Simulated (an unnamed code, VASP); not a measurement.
**Two plane-wave programs on TaV**

File INCAR:

```
PREC     = Accurate       # precision mode
ENCUT    = 520            # plane-wave cutoff, eV
EDIFF    = 1E-6           # SCF threshold, eV
ISMEAR   = -1             # smearing method
SIGMA    = 0.08           # smearing width, eV
LREAL    = F              # projectors in reciprocal space
LASPH    = T              # aspherical terms in the spheres
NELM     = 150            # most SCF steps
ALGO     = Normal         # electronic algorithm
ISIF     = 2              # what is computed and relaxed
LWAVE    = F              # write WAVECAR
LCHARG   = T              # write CHGCAR
ISPIN    = 2              # spin polarisation
MAGMOM   = 0 2            # initial moments
LORBIT   = 11             # projections on sites
LMAXMIX  = 4              # l up to which the mixer works
LDAU     = T              # DFT+U
LDAUTYPE = 2            
LDAUL    = 2 -1           # shell
LDAUU    = 5 0            # U, eV
LDAUJ    = 0 0          
LDAUPRINT= 1            
GGA      = PE             # functional
LELF     = T              # ELF
LVHAR    = T            
NBANDS   = 23             # bands
```

Contents of KPOINTS:

```
Automatic mesh
0
Gamma
  12 12 8
```

POSCAR

```
TaV
1.0
    1.6067000000     -2.3077750000      0.0000000000
    1.6067000000      2.3077750000      0.0000000000
    0.0000000000      0.0000000000      4.3413610000
Ta V
1 1
Direct
    0.0000000000      0.0000000000      0.0000000000
    0.5000000000      0.5000000000      0.5000000000
```

Input for the unnamed code:

```yaml
crystal:
  lattice:
    - [1.6067, -2.307775, 0.0]
    - [1.6067, 2.307775, 0.0]
    - [0.0, 0.0, 4.341361]
  atoms:
    - { symbol: Ta, position: [0.0, 0.0, 0.0] }
    - { symbol: V, position: [0.5, 0.5, 0.5], spin: 2.0 }
magnetization:
  spin_polarized: true
kpoints:
  mp_grid: { grid: [12, 12, 8] }
scf:
  occupations: { method: fermi_dirac, width: 0.08 }
hamiltonian:
  xc: pbe
  pseudopotentials: { kind: paw }
  hubbard: { sites: [{ species: Ta, l: d, u_eff: 5 }] }
output:
  forces: true
  stress: true
  eigenvalues: true
  hubbard: { sites: [{ species: Ta, l: d }, { species: V, l: d }] }
  populations: true
```

Alike in both runs: task single point; functional PBE; k mesh 12 × 12 × 8; occupations fermi-dirac, width 0.08 eV; collinear spin; Hubbard terms Ta d U = 5.0 eV.

```csv
,VASP,unnamed code
version,VASP 6.6.1,unnamed code
potentials or method,"VASP PAW PBE potentials, release 64 (Ta_pv, V_sv)","PAW with the unnamed code's default frozen-core files, scalar-relativistic"
plane-wave cutoff (eV),520,420
valence electrons in the cell,24,26
```

|  | VASP | unnamed code | unnamed code less VASP |
| --- | --- | --- | --- |
| pressure (GPa) | 10.2 | 5.5 | -4.72 |
| traceless stress, the component that is largest in VASP (GPa) | -1.14 | -0.71 | +0.431 |
| net moment per atom (μB) | 0.00 | 0.30 | +0.294 |
| size of the moment on the site where the two differ most (μB) | 0.00 | 0.64 | +0.639 |

The net moments are unlike, so the other rows may belong to different states. Site moments also hang on the region over which each program counts them. The programs project onto different local orbitals, so the same U acts differently, and such runs can settle in different states. VASP's potentials hold 24 valence electrons a cell and the unnamed code's 26, so a difference there can come from the potentials and not from the codes. The unnamed code's warnings: filled band counts differ across k points, negative dielectric reading, stability check not made.

Neither program's run includes spin-orbit coupling.

Run times:

|  | unnamed code | VASP |
| --- | --- | --- |
| wall time | 9.9 min | not given |
| run on | 1 thread | 1 core |
| processor | Arm Neoverse V1 | Intel Xeon 8259CL |
| launch command | `dft run input.yaml --threads 1 --pin off --max-ram 3072MiB --backend cpu --events-out ev --progress --plain --runs-dir out` | `mpirun -np 1 vasp_std > vasp.out` |

Each time is that of a single run on a shared host, so it is rough. A run may also have computed things that aren't shown. The unnamed code was a development build. These times show the scale of the cost.
